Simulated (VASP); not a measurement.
A run of VASP 6.6.1 is set up as follows.

POSCAR

```
Cd
1.0
    2.9720850000      0.0000000000      0.0000000000
   -1.4860430000      2.5739010000      0.0000000000
    0.0000000000      0.0000000000      5.4596800000
Cd
2
Direct
    0.3333330000      0.6666670000      0.2500000000
    0.6666670000      0.3333330000      0.7500000000
```

Contents of INCAR.step1:

```
  ALGO = Normal
  EDIFF = 1E-5
  ENCUT = 550
  GGA = PE
  GGA_COMPAT = False
  ISMEAR = -1
  LASPH = True
  LCHARG = False
  LREAL = False
  LWAVE = True
  NBANDS = 19
  NELM = 120
  PREC = Accurate
  SIGMA = 0.05
```

File INCAR.step2:

```
  ALGO = Normal
  EDIFF = 1E-6
  ENCUT = 550
  GGA_COMPAT = False
  ISIF = 2
  ISMEAR = -1
  ISTART = 1
  LASPH = True
  LCHARG = True
  LELF = True
  LMIXTAU = True
  LREAL = False
  LVHAR = True
  LWAVE = False
  METAGGA = R2SCAN
  NBANDS = 19
  NELM = 120
  PREC = Accurate
  SIGMA = 0.05
```

KPOINTS

```
k-points
0
Gamma
  10 10 5
```

Potentials or basis: VASP PAW PBE potentials, release 64 (Cd).

The run is started by

```sh
$ cat potpaw_PBE.64/Cd/POTCAR > POTCAR
$ cp INCAR.step1 INCAR
$ mpirun -np 1 vasp_std > vasp.out
$ cp INCAR.step2 INCAR
$ mpirun -np 1 vasp_std > vasp.out
```

Q: Predict the pressure.

A: 2.6 GPa.

Q: Estimate the band gap on the k mesh.

A: Zero (bands 12 and 13 overlap by 3.92 eV).

Stress tensor (GPa, compression positive):
```
2.19 0.00 0.00
0.00 2.19 0.00
0.00 0.00 3.36
```

Caveat: the PAW data sets were made with another functional, which shifts forces and pressure a little.

Time and hardware: the r2SCAN single point behind this (2 atoms in its input) took 63 s on one MPI rank of Intel Xeon 8481C. The host was shared with other jobs.
